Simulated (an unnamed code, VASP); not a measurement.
# One calculation of RbGe2, two programs

```xyz
6
Lattice="-2.2331 2.2331 7.7646 2.2331 -2.2331 7.7646 2.2331 2.2331 -7.7646" Properties=species:S:1:pos:R:3 pbc="T T T"
Rb    0.0000    0.0000    0.0000
Rb    0.0000    2.2331    3.8823
Ge    0.0000    0.0000    6.4679
Ge    2.2331    0.0000    2.5856
Ge    2.2331    0.0000    5.1790
Ge    0.0000    0.0000    9.0613
```

Alike in both runs: task relaxation of cell and atoms; functional PBE; k mesh 6 × 6 × 6; occupations gaussian, width 0.1 eV; no spin polarisation.

|  | VASP | unnamed code |
| --- | --- | --- |
| version | VASP 6.6.1 | unnamed code |
| potentials or method | VASP PAW PBE potentials, release 64 (Rb_sv, Ge_d) | scalar-relativistic, plane waves, PAW |
| plane-wave cutoff (eV) | 600 | 420 |
| valence electrons in the cell | 74 | 74 |

|  | VASP | unnamed code | unnamed code less VASP |
| --- | --- | --- | --- |
| gap on the k mesh at the Fermi level, each at its own relaxed structure (eV) | none | none | - |
| relaxed volume (Å³/atom) | 30.98 | 30.66 | -0.313 |
| relaxed length of the cell vector where the two differ most in proportion (Å) | 8.318 | 8.321 | +0.0034 |

A gap of «none» marks a metal or a gap that the smearing closes.

Noted on VASP's run: the volume moved by over 15 %.

Run times:

|  | VASP | unnamed code |
| --- | --- | --- |
| wall time | not given | 71 s |
| run on | 1 core | 1 thread |
| processor | Intel Xeon 6975P-C (Granite Rapids) | Intel Xeon Platinum 8375C (Ice Lake) |
| launch command | `mpirun -np 1 vasp_std > vasp.out` | `dft run input.yaml --threads 1 --pin off --max-ram 2560MiB --backend cpu --events-out ev --progress --plain --runs-dir out` |

Each run was timed once on a host shared with other jobs, which can slow it. The unnamed code's time covers its whole relaxation, of 5 steps. The unnamed code was a development build. These times show the scale of the cost.
